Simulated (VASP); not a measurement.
# Be (Pm-3m) in VASP: notebook

Be is run at these levels: LDA, PBEsol, r2SCAN; tasks: electric field gradients.

Program: VASP 6.6.1. These are calculated values, not measurements. Logs are shortened: lines on timing, memory, paths and dates and some standing lists are left out, and cuts for length are marked.

### 1 The cell of the first run

The structure is cubic, space group Pm-3m (No. 221). The conventional cell has a = 2.144 Å, b = 2.144 Å, c = 2.144 Å, α = 90.00°, β = 90.00°, γ = 90.00°. Be (site symmetry m-3m) has 6 Be at 2.14 Å within 2.8 Å.

### 2 Electric field gradients, LDA (functional lda, volume scaled by 0.96)

The input, INCAR:

```
ALGO = Normal
EDIFF = 1E-8
ENCUT = 520
GGA_COMPAT = False
ISIF = 2
ISMEAR = -1
LASPH = True
LCHARG = False
LEFG = True
LREAL = False
LWAVE = False
NBANDS = 7
NELM = 120
PREC = Accurate
SIGMA = 0.05
```

The input, KPOINTS:

```
k-points
0
Gamma
  15 15 15
```

The input, POSCAR:

```
Be
1.0
    2.1435829045      0.0000000000      0.0000000000
    0.0000000000      2.1435829045      0.0000000000
    0.0000000000      0.0000000000      2.1435829045
Be
1
Direct
    0.0000000000      0.0000000000      0.0000000000
```

Potentials or basis: VASP PAW LDA potentials, release 64 (Be).

Command:

```console
$ cat potpaw_LDA.64/Be/POTCAR > POTCAR
$ mpirun -np 1 vasp_std > vasp.out
```

OUTCAR:

```text
EDIFF = 1E-8
   ENCUT = 520
   ISIF = 2
   ISMEAR = -1
   LASPH = True
   LREAL = False
   NELM = 120
   PREC = Accurate

 ion  position               nearest neighbor table
   1  0.000  0.000  0.000-

  LATTYP: Found a simple cubic cell.
 ALAT       =     2.1435829045

  Lattice vectors:

 A1 = (   2.1435829045,   0.0000000000,   0.0000000000)
 A2 = (   0.0000000000,   2.1435829045,   0.0000000000)
 A3 = (   0.0000000000,   0.0000000000,   2.1435829045)

Analysis of symmetry for initial positions (statically):
=====================================================================
 Subroutine PRICEL returns:
 Original cell was already a primitive cell.

 Routine SETGRP: Setting up the symmetry group for a
 simple cubic supercell.

 Subroutine GETGRP returns: Found 48 space group operations
 (whereof 48 operations were pure point group operations)
 out of a pool of 48 trial point group operations.

The static configuration has the point symmetry O_h .

Analysis of symmetry for dynamics (positions and initial velocities):
=====================================================================
 Subroutine PRICEL returns:
 Original cell was already a primitive cell.

 Routine SETGRP: Setting up the symmetry group for a
 simple cubic supercell.

 Subroutine GETGRP returns: Found 48 space group operations
 (whereof 48 operations were pure point group operations)
 out of a pool of 48 trial point group operations.

The dynamic configuration has the point symmetry O_h .

 Subroutine INISYM returns: Found 48 space group operations
 (whereof 48 operations are pure point group operations),
 and found     1 'primitive' translations

----------------------------------------------------------------------------------------

                                     Primitive cell

  volume of cell :       9.8497

  direct lattice vectors                    reciprocal lattice vectors
     2.143582905  0.000000000  0.000000000     0.466508665  0.000000000  0.000000000
     0.000000000  2.143582905  0.000000000     0.000000000  0.466508665  0.000000000
     0.000000000  0.000000000  2.143582905     0.000000000  0.000000000  0.466508665

  length of vectors
     2.143582905  2.143582905  2.143582905     0.466508665  0.466508665  0.466508665

  position of ions in fractional coordinates (direct lattice)
     0.000000000  0.000000000  0.000000000

  ion indices of the primitive-cell ions
   primitive index   ion index
                 1           1

----------------------------------------------------------------------------------------

 KPOINTS: k-points

Automatic generation of k-mesh.
 Grid dimensions read from file:
 generate k-points for:   15   15   15

 Generating k-lattice:

  Cartesian coordinates                     Fractional coordinates (reciprocal lattice)
     0.031100578  0.000000000  0.000000000     0.066666667  0.000000000  0.000000000
     0.000000000  0.031100578  0.000000000     0.000000000  0.066666667  0.000000000
     0.000000000  0.000000000  0.031100578     0.000000000  0.000000000  0.066666667

  Length of vectors
     0.031100578  0.031100578  0.031100578

  Shift w.r.t. Gamma in fractional coordinates (k-lattice)
     0.000000000  0.000000000  0.000000000

 Subroutine IBZKPT returns following result:
 ===========================================

 Found    120 irreducible k-points:

 Following reciprocal coordinates:
            Coordinates               Weight
  0.000000  0.000000  0.000000      1.000000
  0.066667  0.000000  0.000000      6.000000
  0.133333  0.000000  0.000000      6.000000
  0.200000  0.000000  0.000000      6.000000
  0.266667  0.000000  0.000000      6.000000
  0.333333  0.000000  0.000000      6.000000
[... 16 lines left out ...]
  0.266667  0.200000  0.000000     24.000000
  0.333333  0.200000  0.000000     24.000000
 [... further k-points ...]
   k-points           NKPTS =    120   k-points in BZ     NKDIM =    120   number of bands    NBANDS=      7
   number of dos      NEDOS =    301   number of ions     NIONS =      1
   total plane-waves  NPLWV =   4096
   dimension x,y,z NGX =    16 NGY =   16 NGZ =   16
   dimension x,y,z NGXF=    32 NGYF=   32 NGZF=   32
   ions per type =               1
   NGX,Y,Z   is equivalent  to a cutoff of  12.41, 12.41, 12.41 a.u.
   NGXF,Y,Z  is equivalent  to a cutoff of  24.82, 24.82, 24.82 a.u.
 SYSTEM =  unknown system
   PREC   = accura    normal or accurate (medium, high low for compatibility)
   ISTART =      0    job   : 0-new  1-cont  2-samecut
   ICHARG =      2    charge: 1-file 2-atom 10-const
   ISPIN  =      1    spin polarized calculation?
   LNONCOLLINEAR =      F non collinear calculations
   LSORBIT =      F    spin-orbit coupling
   LASPH  =      T    aspherical Exc in radial PAW
   ENCUT  =  520.0 eV  38.22 Ry    6.18 a.u.   3.99  3.99  3.99*2*pi/ulx,y,z
   NELM   =    120;   NELMIN=  2; NELMDL= -5     # of ELM steps
   EDIFF  = 0.1E-07   stopping-criterion for ELM
   LREAL  =      F    real-space projection
   EDIFFG = 0.1E-06   stopping-criterion for IOM
   NSW    =      0    number of steps for IOM
   IBRION =     -1    ionic relax: 0-MD 1-quasi-New 2-CG
   NFREE  =      0    steps in history (QN), initial steepest desc. (CG)
   ISIF   =      2    stress and relaxation
   ISYM   =      2    0-nonsym 1-usesym 2-fastsym
   POTIM  = 0.5000    time-step for ionic-motion
   TEBEG  =    0.0;   TEEND  =   0.0 temperature during run
   PSTRESS=    0.0 pullay stress
   NELECT =       2.0000    total number of electrons
   NUPDOWN=      -1.0000    fix difference up-down
   EMIN   =  10.00;   EMAX   =-10.00  energy-range for DOS
   EFERMI =   0.00;   METHOD = LEGACY
   ISMEAR =    -1;   SIGMA  =   0.05  broadening in eV -4-tet -1-fermi 0-gaus
   EFERMI_NEDOS =   21; number of points for ismear=-14 and -15
   IALGO  =     38    algorithm
   IMIX   =      4    mixing-type and parameters
     AMIX     =   0.40;   BMIX     =  1.00
     AMIX_MAG =   1.60;   BMIX_MAG =  1.00
  volume/ion in A,a.u.               =       9.85        66.47
  Fermi-wavevector in a.u.,A,eV,Ry     =   0.962228  1.818347 12.597393  0.925882
  Thomas-Fermi vector in A             =   2.091668
   LORBIT       =      0    0 simple, 1 ext, 2 COOP (PROOUT), +10 PAW based schemes
   GGA     = CA    functional components
   LHFCALC =     F    Hartree Fock is set to
   AEXX    =    0.0000 exact exchange contribution
   IVDW    =     0    specifies the selected vdW correction
   LEPSILON=     F    determine dielectric tensor
   LRPA    =     F    only Hartree local field effects (RPA)
 non-spin polarized calculation
  energy-cutoff  :      520.00
  volume of cell :        9.85
 maximum number of plane-waves:       284
 NGX is ok and might be reduce to    16
   NGX =  7   NGY =  7   NGZ =  7

 number of electron       2.0000000 magnetization

 Free energy of the ion-electron system (eV)
  ---------------------------------------------------
  ext. energy  EPLUGINS =         0.00000000
  ---------------------------------------------------
  free energy    TOTEN  =        -3.14592629 eV

  energy without entropy =       -3.14231208  energy(sigma->0) =       -3.14411918

 E-fermi :   4.9388     XC(G=0):  -9.9032

 val. band max:        4.9307788350   @ k =   0.4000   0.0000   0.0000
 cond. band min:       5.0067865440   @ k =   0.4000   0.0667   0.0000
 fundamental gap:      0.0760077090
 Fermi energy:         4.9387568379

 k-point     1 :       0.0000    0.0000    0.0000
  band No.  band energies     occupation
      1      -4.9147      2.00000
      2      18.6124      0.00000
      3      18.6124      0.00000
      4      18.6124      0.00000
      5      24.6063      0.00000
      6      24.6063      0.00000
      7      33.7335      0.00000

 k-point     2 :       0.0667    0.0000    0.0000
  band No.  band energies     occupation
      1      -4.8041      2.00000
      2      17.1319      0.00000
      3      18.7241      0.00000
      4      18.7241      0.00000
      5      24.7451      0.00000
      6      26.2516      0.00000
      7      33.6198      0.00000
[... 201 lines left out ...]
 k-point    23 :       0.2667    0.2000    0.0000
  band No.  band energies     occupation
      1      -2.1443      2.00000
      2       9.4433      0.00000
      3      15.0521      0.00000
      4      21.2050      0.00000
      5      27.0074      0.00000
      6      31.9395      0.00000
      7      38.4062      0.00000

 k-point    24 :       0.3333    0.2000    0.0000
  band No.  band energies     occupation
      1      -1.1720      2.00000
      2       7.4551      0.00000
      3      15.7470      0.00000
      4      21.9573      0.00000
      5      24.9809      0.00000
      6      32.7378      0.00000
      7      38.0343      0.00000

 [... further k-points ...]

------------------------ aborting loop because EDIFF is reached ----------------------------------------

  FORCE on cell =-STRESS in cart. coord.  units (eV):
  Direction    XX          YY          ZZ          XY          YZ          ZX
  --------------------------------------------------------------------------------------
  -------------------------------------------------------------------------------------
  Total       -0.0137744     -0.0137744     -0.0137744      0.0000000     -0.0000000      0.0000000
  in kB       -2.2405901     -2.2405901     -2.2405901      0.0000000     -0.0000000      0.0000000
  external PRESSURE =      -2.2405901 kB  Pullay stress =       0.0000000 kB

 VOLUME and BASIS-vectors are now :
 -----------------------------------------------------------------------------
  energy-cutoff  :      520.00
  volume of cell :        9.85
      direct lattice vectors                 reciprocal lattice vectors
     2.143582905  0.000000000  0.000000000     0.466508665  0.000000000  0.000000000
     0.000000000  2.143582905  0.000000000     0.000000000  0.466508665  0.000000000
     0.000000000  0.000000000  2.143582905     0.000000000  0.000000000  0.466508665

 POSITION                                       TOTAL-FORCE (eV/Angst)
 -----------------------------------------------------------------------------------
      0.00000      0.00000      0.00000         0.000000      0.000000      0.000000
 -----------------------------------------------------------------------------------
    total drift:                                0.000000     -0.000000     -0.000000

  FREE ENERGIE OF THE ION-ELECTRON SYSTEM (eV)
  ---------------------------------------------------
  free  energy   TOTEN  =        -3.1459262878 eV

  energy  without entropy=       -3.1423120797  energy(sigma->0) =       -3.14411918

 Electric field gradients (V/A^2)
---------------------------------------------------------------------
 ion       V_xx      V_yy      V_zz      V_xy      V_xz      V_yz
---------------------------------------------------------------------
   1      -0.000    -0.000    -0.000    -0.000    -0.000     0.000
---------------------------------------------------------------------

 Electric field gradients after diagonalization (V/A^2)
 (convention: |V_zz| > |V_xx| > |V_yy|)
----------------------------------------------------------------------
 ion       V_xx      V_yy      V_zz     asymmetry (V_yy - V_xx)/ V_zz
----------------------------------------------------------------------
   1      -0.000    -0.000    -0.000      -0.093
----------------------------------------------------------------------

           NMR quadrupolar parameters

 Cq : quadrupolar parameter    Cq=e*Q*V_zz/h
 eta: asymmetry parameters     (V_yy - V_xx)/ V_zz
 Q  : nuclear electric quadrupole moment in mb (millibarn)
----------------------------------------------------------------------
 ion       Cq(MHz)       eta       Q (mb)
----------------------------------------------------------------------
   1      -0.000      -0.093       1.000
----------------------------------------------------------------------
```

Wall time 4.5 s (1 thread of Intel Xeon Platinum 8259CL at 2.50GHz (Skylake/Cascade Lake), shared host); peak memory 0.11 GiB.

What came out:

```
Free energy            : -3.1459 eV
Pressure               : -0.2 GPa
Band gap on the k mesh : zero (band 1 reaches 9.78 eV, above the bottom of band 2 at 3.49 eV)
```

Caveat: the cell differs from its parent crystal (functional lda, volume scaled by 0.96); without QUAD_EFG the Cq values of the log hold for a quadrupole moment of 1 mb, not for the nuclei.

### 3 Electric field gradients, LDA

This run uses another cell than the first one, of 10.26 Å³/atom, 1.042 times its volume.

The input, INCAR:

```
SYSTEM = Be
ALGO = Normal
EDIFF = 1E-8
ENCUT = 520
GGA = CA
GGA_COMPAT = .FALSE.
ISIF = 2
ISMEAR = -1
LASPH = .TRUE.
LCHARG = .FALSE.
LEFG = .TRUE.
LREAL = .FALSE.
LWAVE = .FALSE.
NBANDS = 7
NELM = 120
PREC = Accurate
SIGMA = 0.05
```

The input, KPOINTS:

```
k-points
0
G
  15 15 15
  0 0 0
```

The input, POSCAR:

```
Be
1.0
    2.1729507032      0.0000000000      0.0000000000
    0.0000000000      2.1729507032      0.0000000000
    0.0000000000      0.0000000000      2.1729507032
Be
1
Direct
    0.0000000000      0.0000000000      0.0000000000
```

Potentials or basis: VASP PAW LDA potentials, release 64 (Be).

Command:

```console
$ cat potpaw_LDA.64/Be/POTCAR > POTCAR
$ mpirun -np 1 vasp_std > vasp.out
```

OUTCAR:

```text
SYSTEM = Be
   EDIFF = 1E-8
   ENCUT = 520
   GGA = CA
   ISIF = 2
   ISMEAR = -1
   LASPH = .TRUE.
   LREAL = .FALSE.
   NELM = 120
   PREC = Accurate

 ion  position               nearest neighbor table
   1  0.000  0.000  0.000-

  LATTYP: Found a simple cubic cell.
 ALAT       =     2.1729507032

  Lattice vectors:

 A1 = (   2.1729507032,   0.0000000000,   0.0000000000)
 A2 = (   0.0000000000,   2.1729507032,   0.0000000000)
 A3 = (   0.0000000000,   0.0000000000,   2.1729507032)

Analysis of symmetry for initial positions (statically):
=====================================================================
 Subroutine PRICEL returns:
 Original cell was already a primitive cell.

 Routine SETGRP: Setting up the symmetry group for a
 simple cubic supercell.

 Subroutine GETGRP returns: Found 48 space group operations
 (whereof 48 operations were pure point group operations)
 out of a pool of 48 trial point group operations.

The static configuration has the point symmetry O_h .

Analysis of symmetry for dynamics (positions and initial velocities):
=====================================================================
 Subroutine PRICEL returns:
 Original cell was already a primitive cell.

 Routine SETGRP: Setting up the symmetry group for a
 simple cubic supercell.

 Subroutine GETGRP returns: Found 48 space group operations
 (whereof 48 operations were pure point group operations)
 out of a pool of 48 trial point group operations.

The dynamic configuration has the point symmetry O_h .

 Subroutine INISYM returns: Found 48 space group operations
 (whereof 48 operations are pure point group operations),
[... 149 lines left out ...]
  band No.  band energies     occupation
      1      -4.9910      2.00000
      2      17.9122      0.00000
      3      17.9122      0.00000
      4      17.9122      0.00000
      5      23.8546      0.00000
      6      23.8546      0.00000
      7      32.5413      0.00000
[... 221 lines left out ...]
 k-point    24 :       0.3333    0.2000    0.0000
  band No.  band energies     occupation
      1      -1.3150      2.00000
      2       7.0812      0.00000
      3      15.1095      0.00000
      4      21.1361      0.00000
      5      24.1831      0.00000
      6      31.6999      0.00000
      7      36.9059      0.00000

 [... further k-points ...]

------------------------ aborting loop because EDIFF is reached ----------------------------------------

  FORCE on cell =-STRESS in cart. coord.  units (eV):
  Direction    XX          YY          ZZ          XY          YZ          ZX
  --------------------------------------------------------------------------------------
  -------------------------------------------------------------------------------------
  Total       -0.2054586     -0.2054586     -0.2054586      0.0000000     -0.0000000      0.0000000
  in kB      -32.0837653    -32.0837653    -32.0837653      0.0000000     -0.0000000      0.0000000
  external PRESSURE =     -32.0837653 kB  Pullay stress =       0.0000000 kB

 VOLUME and BASIS-vectors are now :
 -----------------------------------------------------------------------------
  energy-cutoff  :      520.00
  volume of cell :       10.26
      direct lattice vectors                 reciprocal lattice vectors
     2.172950703  0.000000000  0.000000000     0.460203721  0.000000000  0.000000000
     0.000000000  2.172950703  0.000000000     0.000000000  0.460203721  0.000000000
     0.000000000  0.000000000  2.172950703     0.000000000  0.000000000  0.460203721

 POSITION                                       TOTAL-FORCE (eV/Angst)
 -----------------------------------------------------------------------------------
      0.00000      0.00000      0.00000         0.000000      0.000000      0.000000
 -----------------------------------------------------------------------------------
    total drift:                               -0.000000     -0.000000     -0.000000

  FREE ENERGIE OF THE ION-ELECTRON SYSTEM (eV)
  ---------------------------------------------------
  free  energy   TOTEN  =        -3.1414375354 eV

  energy  without entropy=       -3.1377214231  energy(sigma->0) =       -3.13957948

 Electric field gradients (V/A^2)
---------------------------------------------------------------------
 ion       V_xx      V_yy      V_zz      V_xy      V_xz      V_yz
---------------------------------------------------------------------
   1      -0.000    -0.000     0.000    -0.000    -0.000    -0.000
---------------------------------------------------------------------

 Electric field gradients after diagonalization (V/A^2)
 (convention: |V_zz| > |V_xx| > |V_yy|)
----------------------------------------------------------------------
 ion       V_xx      V_yy      V_zz     asymmetry (V_yy - V_xx)/ V_zz
----------------------------------------------------------------------
   1      -0.000    -0.000     0.000       0.241
----------------------------------------------------------------------

           NMR quadrupolar parameters

 Cq : quadrupolar parameter    Cq=e*Q*V_zz/h
 eta: asymmetry parameters     (V_yy - V_xx)/ V_zz
 Q  : nuclear electric quadrupole moment in mb (millibarn)
----------------------------------------------------------------------
 ion       Cq(MHz)       eta       Q (mb)
----------------------------------------------------------------------
   1       0.000       0.241       1.000
----------------------------------------------------------------------
```

stdout:

```text
POSCAR found type information on POSCAR Be
 POSCAR found :  1 types and       1 ions
 scaLAPACK will be used
 LDA part: xc-table for (Slater(with rela. corr.)+CA(PZ))
 , standard interpolation
 POSCAR, INCAR and KPOINTS ok, starting setup
 FFT: planning ... GRIDC
 FFT: planning ... GRID_SOFT
 FFT: planning ... GRID
 WAVECAR not read
 entering main loop
ion   1
```

Wall time 5.2 s (1 thread of Intel Xeon Platinum 8259CL at 2.50GHz (Skylake/Cascade Lake), shared host); peak memory 0.11 GiB.

What came out:

```yaml
Free_energy: -3.1414 eV
Pressure: -3.2 GPa
Band_gap_on_the_k_mesh: zero (band 1 reaches 9.34 eV, above the bottom of band 2 at 3.14 eV)
```

Levels at points of the mesh, in eV from the Fermi level:
| k point | band 1 | band 2 | band 3 | band 4 | band 5 | band 6 |
| --- | --- | --- | --- | --- | --- | --- |
| (0.00, 0.00, 0.00) | -9.61 | 13.29 | 13.29 | 13.29 | 19.23 | 19.23 |

Caveat: without QUAD_EFG the Cq values of the log hold for a quadrupole moment of 1 mb, not for the nuclei.

(Continued in part 2 of 2.)
